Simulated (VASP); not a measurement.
# Ta2C (P-3m1) in VASP: a series of runs

The runs below take Ta2C through single point, relaxation of the atoms, with r2SCAN.

Everything below comes from runs of VASP 6.6.1. Logs are shortened: lines on timing, memory, paths and dates and some standing lists are left out, and cuts for length are marked.

## (1) The cell of the first run

It takes space group P-3m1 (No. 164, trigonal). The conventional cell has a = 3.079 Å, b = 3.079 Å, c = 4.970 Å, α = 90.00°, β = 90.00°, γ = 120.00°. Within 2.9 Å of Ta (site symmetry 3m) lie 3 C at 2.18 Å. Within 2.9 Å of C (site symmetry -3m) lie 6 Ta at 2.18 Å.

## (2) Single point, r2SCAN (biaxial strain in the a-b plane: -1.0 %, then relaxed in part)

File POSCAR:

```
Ta2C
1.0
    3.0790628120      0.0000000000      0.0000000000
   -1.5395314060      2.6665466150      0.0000000000
    0.0000000000      0.0000000000      4.9700732870
Ta C
2 1
Direct
    0.3333333333      0.6666666667      0.2541077734
    0.6666666667      0.3333333333      0.7458922266
    0.0000000000      0.0000000000      0.0000000000
```

File INCAR.step1:

```
SYSTEM = Ta2C
  PREC = Accurate
  ENCUT = 520
  ISMEAR = 0
  SIGMA = 0.1
  LREAL = .FALSE.
  LASPH = .TRUE.
  NELM = 80
  NBANDS = 20
  GGA = PE
  ALGO = Normal
  EDIFF = 1E-4
  LWAVE = .TRUE.
  LCHARG = .FALSE.
```

File INCAR.step2:

```
SYSTEM = Ta2C
  PREC = Accurate
  ENCUT = 520
  EDIFF = 1E-6
  ISMEAR = 0
  SIGMA = 0.1
  LREAL = .FALSE.
  LASPH = .TRUE.
  NELM = 80
  ALGO = Normal
  ISIF = 2
  LWAVE = .FALSE.
  LCHARG = .FALSE.
  METAGGA = R2SCAN
  LMIXTAU = .TRUE.
  NBANDS = 20
  ISTART = 1
```

File KPOINTS:

```
Automatic mesh
0
G
  18 18 10
  0 0 0
```

Potentials or basis: VASP PAW PBE potentials, release 64 (Ta_pv, C).

On the command line:

```bash
$ cat potpaw_PBE.64/Ta_pv/POTCAR potpaw_PBE.64/C/POTCAR > POTCAR
$ cp INCAR.step1 INCAR
$ mpirun -np 1 vasp_std > vasp.out
$ cp INCAR.step2 INCAR
$ mpirun -np 1 vasp_std > vasp.out
```

OUTCAR:

```text
SYSTEM = Ta2C
   PREC = Accurate
   ENCUT = 520
   EDIFF = 1E-6
   ISMEAR = 0
   LREAL = .FALSE.
   LASPH = .TRUE.
   NELM = 80
   ISIF = 2
   METAGGA = R2SCAN
   ISTART = 1

 ion  position               nearest neighbor table
   1  0.333  0.667  0.254-   3 2.18   3 2.18   3 2.18   2 3.02   2 3.02   2 3.02   2 3.09   2 3.09
                             2 3.09
   2  0.667  0.333  0.746-   3 2.18   3 2.18   3 2.18   1 3.02   1 3.02   1 3.02   1 3.09   1 3.09
                             1 3.09
   3  0.000  0.000  0.000-   1 2.18   2 2.18   1 2.18   2 2.18   2 2.18   1 2.18

  LATTYP: Found a hexagonal cell.
 ALAT       =     3.0790628120
 C/A-ratio  =     1.6141513150

  Lattice vectors:

 A1 = (   3.0790628120,   0.0000000000,   0.0000000000)
 A2 = (  -1.5395314060,   2.6665466150,   0.0000000000)
 A3 = (   0.0000000000,   0.0000000000,   4.9700732870)

Analysis of symmetry for initial positions (statically):
=====================================================================
 Subroutine PRICEL returns:
 Original cell was already a primitive cell.

 Routine SETGRP: Setting up the symmetry group for a
 hexagonal supercell.

 Subroutine GETGRP returns: Found 12 space group operations
 (whereof 12 operations were pure point group operations)
 out of a pool of 24 trial point group operations.

The static configuration has the point symmetry D_3d.

Analysis of symmetry for dynamics (positions and initial velocities):
=====================================================================
 Subroutine PRICEL returns:
 Original cell was already a primitive cell.

 Routine SETGRP: Setting up the symmetry group for a
 hexagonal supercell.

 Subroutine GETGRP returns: Found 12 space group operations
 (whereof 12 operations were pure point group operations)
 out of a pool of 24 trial point group operations.

The dynamic configuration has the point symmetry D_3d.

 Subroutine INISYM returns: Found 12 space group operations
 (whereof 12 operations are pure point group operations),
 and found     1 'primitive' translations

----------------------------------------------------------------------------------------

                                     Primitive cell

  volume of cell :      40.8066

  direct lattice vectors                    reciprocal lattice vectors
     3.079062812  0.000000000  0.000000000     0.324774148  0.187508442  0.000000000
    -1.539531406  2.666546615  0.000000000     0.000000000  0.375016883  0.000000000
     0.000000000  0.000000000  4.970073287     0.000000000  0.000000000  0.201204277

  length of vectors
     3.079062812  3.079062812  4.970073287     0.375016883  0.375016883  0.201204277

  position of ions in fractional coordinates (direct lattice)
     0.333333333  0.666666667  0.254107773
     0.666666667  0.333333333  0.745892227
     0.000000000  0.000000000  0.000000000

  ion indices of the primitive-cell ions
   primitive index   ion index
                 1           1
                 2           2
                 3           3

----------------------------------------------------------------------------------------

 KPOINTS: Automatic mesh

Automatic generation of k-mesh.
 Grid dimensions read from file:
 generate k-points for:   18   18   10

 Generating k-lattice:

  Cartesian coordinates                     Fractional coordinates (reciprocal lattice)
     0.018043008  0.010417136  0.000000000     0.055555556  0.000000000  0.000000000
     0.000000000  0.020834271  0.000000000     0.000000000  0.055555556  0.000000000
     0.000000000  0.000000000  0.020120428     0.000000000  0.000000000  0.100000000

  Length of vectors
     0.020834271  0.020834271  0.020120428

  Shift w.r.t. Gamma in fractional coordinates (k-lattice)
     0.000000000  0.000000000  0.000000000

 Subroutine IBZKPT returns following result:
 ===========================================

 Found    330 irreducible k-points:

 Following reciprocal coordinates:
            Coordinates               Weight
  0.000000  0.000000  0.000000      1.000000
  0.055556  0.000000  0.000000      6.000000
  0.111111  0.000000  0.000000      6.000000
  0.166667 -0.000000  0.000000      6.000000
  0.222222  0.000000  0.000000      6.000000
  0.277778 -0.000000  0.000000      6.000000
[... 16 lines left out ...]
  0.333333  0.111111  0.000000     12.000000
  0.388889  0.111111  0.000000     12.000000
 [... further k-points ...]
   k-points           NKPTS =    330   k-points in BZ     NKDIM =    330   number of bands    NBANDS=     20
   number of dos      NEDOS =    301   number of ions     NIONS =      3
   total plane-waves  NPLWV =  23040
   dimension x,y,z NGX =    24 NGY =   24 NGZ =   40
   dimension x,y,z NGXF=    48 NGYF=   48 NGZF=   80
   ions per type =               2   1
   NGX,Y,Z   is equivalent  to a cutoff of  12.96, 12.96, 13.38 a.u.
   NGXF,Y,Z  is equivalent  to a cutoff of  25.92, 25.92, 26.76 a.u.
 SYSTEM =  Ta2C
   PREC   = accura    normal or accurate (medium, high low for compatibility)
   ISTART =      1    job   : 0-new  1-cont  2-samecut
   ICHARG =      0    charge: 1-file 2-atom 10-const
   ISPIN  =      1    spin polarized calculation?
   LNONCOLLINEAR =      F non collinear calculations
   LSORBIT =      F    spin-orbit coupling
   LASPH  =      T    aspherical Exc in radial PAW
   ENCUT  =  520.0 eV  38.22 Ry    6.18 a.u.   5.73  5.73  9.24*2*pi/ulx,y,z
   NELM   =     80;   NELMIN=  2; NELMDL=  0     # of ELM steps
   EDIFF  = 0.1E-05   stopping-criterion for ELM
   LREAL  =      F    real-space projection
   EDIFFG = 0.1E-04   stopping-criterion for IOM
   NSW    =      0    number of steps for IOM
   IBRION =     -1    ionic relax: 0-MD 1-quasi-New 2-CG
   NFREE  =      0    steps in history (QN), initial steepest desc. (CG)
   ISIF   =      2    stress and relaxation
   ISYM   =      2    0-nonsym 1-usesym 2-fastsym
   POTIM  = 0.5000    time-step for ionic-motion
   TEBEG  =    0.0;   TEEND  =   0.0 temperature during run
   PSTRESS=    0.0 pullay stress
   NELECT =      26.0000    total number of electrons
   NUPDOWN=      -1.0000    fix difference up-down
   EMIN   =  10.00;   EMAX   =-10.00  energy-range for DOS
   EFERMI =   0.00;   METHOD = LEGACY
   ISMEAR =     0;   SIGMA  =   0.10  broadening in eV -4-tet -1-fermi 0-gaus
   EFERMI_NEDOS =   21; number of points for ismear=-14 and -15
   IALGO  =     38    algorithm
   IMIX   =      4    mixing-type and parameters
     AMIX     =   0.40;   BMIX     =  1.00
     AMIX_MAG =   1.60;   BMIX_MAG =  1.00
  volume/ion in A,a.u.               =      13.60        91.79
  Fermi-wavevector in a.u.,A,eV,Ry     =   1.408713  2.662081 27.000375  1.984472
  Thomas-Fermi vector in A             =   2.530842
   LORBIT       =      0    0 simple, 1 ext, 2 COOP (PROOUT), +10 PAW based schemes
   METAGGA = R2SCAN    functional components
   LHFCALC =     F    Hartree Fock is set to
   AEXX    =    0.0000 exact exchange contribution
   IVDW    =     0    specifies the selected vdW correction
   LEPSILON=     F    determine dielectric tensor
   LRPA    =     F    only Hartree local field effects (RPA)
 non-spin polarized calculation
 Gauss-broadening in eV      SIGMA  =   0.10
  energy-cutoff  :      520.00
  volume of cell :       40.81
 maximum number of plane-waves:      1124
 NGX is ok and might be reduce to    24

 number of electron      26.0000003 magnetization

 Free energy of the ion-electron system (eV)
  ---------------------------------------------------
  ext. energy  EPLUGINS =         0.00000000
  ---------------------------------------------------
  free energy    TOTEN  =      -109.14761595 eV

  energy without entropy =     -109.14424284  energy(sigma->0) =     -109.14592939

 E-fermi :   6.6979     XC(G=0): -13.9415

 val. band max:        6.6912796820   @ k =   0.0000   0.1111   0.1000
 cond. band min:       6.7091901782   @ k =  -0.1667   0.5000   0.4000
 fundamental gap:      0.0179104962
 Fermi energy:         6.6979031025

 k-point     1 :       0.0000    0.0000    0.0000
  band No.  band energies     occupation
      1     -29.5124      2.00000
      2     -28.7580      2.00000
      3     -28.7580      2.00000
      4     -28.6476      2.00000
      5     -28.6476      2.00000
      6     -28.5861      2.00000
[... 12 lines left out ...]
     19       9.5496      0.00000
     20      14.5451      0.00000

 k-point     2 :       0.0556    0.0000    0.0000
  band No.  band energies     occupation
      1     -29.5031      2.00000
      2     -28.7794      2.00000
      3     -28.7653      2.00000
      4     -28.6685      2.00000
      5     -28.6497      2.00000
      6     -28.5889      2.00000
[... 12 lines left out ...]
     19       9.9634      0.00000
     20      14.6344      0.00000

 k-point     3 :       0.1111    0.0000    0.0000
  band No.  band energies     occupation
      1     -29.4759      2.00000
      2     -28.8404      2.00000
      3     -28.7856      2.00000
      4     -28.7279      2.00000
      5     -28.6562      2.00000
      6     -28.5977      2.00000
[... 12 lines left out ...]
     19      10.8251      0.00000
     20      14.6203      0.00000

 k-point     4 :       0.1667   -0.0000    0.0000
  band No.  band energies     occupation
      1     -29.4326      2.00000
      2     -28.9333      2.00000
      3     -28.8166      2.00000
      4     -28.8153      2.00000
      5     -28.6674      2.00000
      6     -28.6134      2.00000
[... 12 lines left out ...]
     19      11.7743      0.00000
     20      14.3645      0.00000

 k-point     5 :       0.2222    0.0000    0.0000
  band No.  band energies     occupation
      1     -29.3761      2.00000
      2     -29.0463      2.00000
      3     -28.9220      2.00000
      4     -28.8502      2.00000
      5     -28.6825      2.00000
      6     -28.6365      2.00000
[... 12 lines left out ...]
     19      12.6780      0.00000
     20      14.0588      0.00000
[... 353 lines left out ...]
      6     -28.6771      2.00000
[... 12 lines left out ...]
     19      13.1646      0.00000
     20      13.9861      0.00000

 k-point    22 :       0.2778    0.1111    0.0000
  band No.  band energies     occupation
      1     -29.2768      2.00000
      2     -29.2102      2.00000
      3     -29.1500      2.00000
      4     -28.9333      2.00000
      5     -28.7642      2.00000
      6     -28.7145      2.00000
[... 12 lines left out ...]
     19      13.3179      0.00000
     20      13.7255      0.00000

 k-point    23 :       0.3333    0.1111    0.0000
  band No.  band energies     occupation
      1     -29.3551      2.00000
      2     -29.2067      2.00000
      3     -29.1473      2.00000
      4     -28.9740      2.00000
      5     -28.7819      2.00000
      6     -28.7555      2.00000
[... 12 lines left out ...]
     19      13.1437      0.00000
     20      13.3052      0.00000

 k-point    24 :       0.3889    0.1111    0.0000
  band No.  band energies     occupation
      1     -29.4084      2.00000
      2     -29.2425      2.00000
      3     -29.0945      2.00000
      4     -29.0003      2.00000
      5     -28.7951      2.00000
      6     -28.7908      2.00000
[... 12 lines left out ...]
     19      12.7084      0.00000
     20      13.0073      0.00000

 [... further k-points ...]
[... 5 lines left out ...]
  --------------------------------------------------------------------------------------
  -------------------------------------------------------------------------------------
  Total        1.7771472      1.7771472      0.2218968      0.0000000      0.0000000      0.0000000
  in kB       69.7755802     69.7755802      8.7122660      0.0000000      0.0000000      0.0000000
  external PRESSURE =      49.4211421 kB  Pullay stress =       0.0000000 kB

 VOLUME and BASIS-vectors are now :
 -----------------------------------------------------------------------------
  energy-cutoff  :      520.00
  volume of cell :       40.81
      direct lattice vectors                 reciprocal lattice vectors
     3.079062812  0.000000000  0.000000000     0.324774148  0.187508442  0.000000000
    -1.539531406  2.666546615  0.000000000     0.000000000  0.375016883  0.000000000
     0.000000000  0.000000000  4.970073287     0.000000000  0.000000000  0.201204277

 POSITION                                       TOTAL-FORCE (eV/Angst)
 -----------------------------------------------------------------------------------
     -0.00000      1.77770      1.26293        -0.000000      0.000000      0.046869
      1.53953      0.88885      3.70714         0.000000     -0.000000     -0.046869
      0.00000      0.00000      0.00000         0.000000      0.000000      0.000000
 -----------------------------------------------------------------------------------
    total drift:                                0.000000     -0.000000     -0.000000

  FREE ENERGIE OF THE ION-ELECTRON SYSTEM (eV)
  ---------------------------------------------------
  free  energy   TOTEN  =      -109.1476159499 eV

  energy  without entropy=     -109.1442428384  energy(sigma->0) =     -109.14592939
```

It took 19 min on 1 thread of Intel Xeon 8259CL, shared host; peak memory 0.37 GiB.

Results:

- Free energy: -109.1476 eV
- Pressure: 4.9 GPa
- Largest force: 0.047 eV/Å
- Band gap on the k mesh: zero (bands 13 and 14 overlap by 0.77 eV)

Forces on the atoms (eV/Å):
```
Ta   0.000  0.000  0.047
Ta   0.000  0.000 -0.047
C    0.000  0.000  0.000
```

Caveat: the cell differs from its parent crystal (biaxial strain in the a-b plane: -1.0 %, then relaxed in part); the stress differs along the axes, from 1 to 7 GPa; the PAW data sets were made with another functional, which shifts forces and pressure a little; spin-orbit coupling is left out, which moves the levels of the heavy elements.

[end of part 1 of 2]

The gap in the log of VASP goes by the Fermi energy; the results here count the filled bands.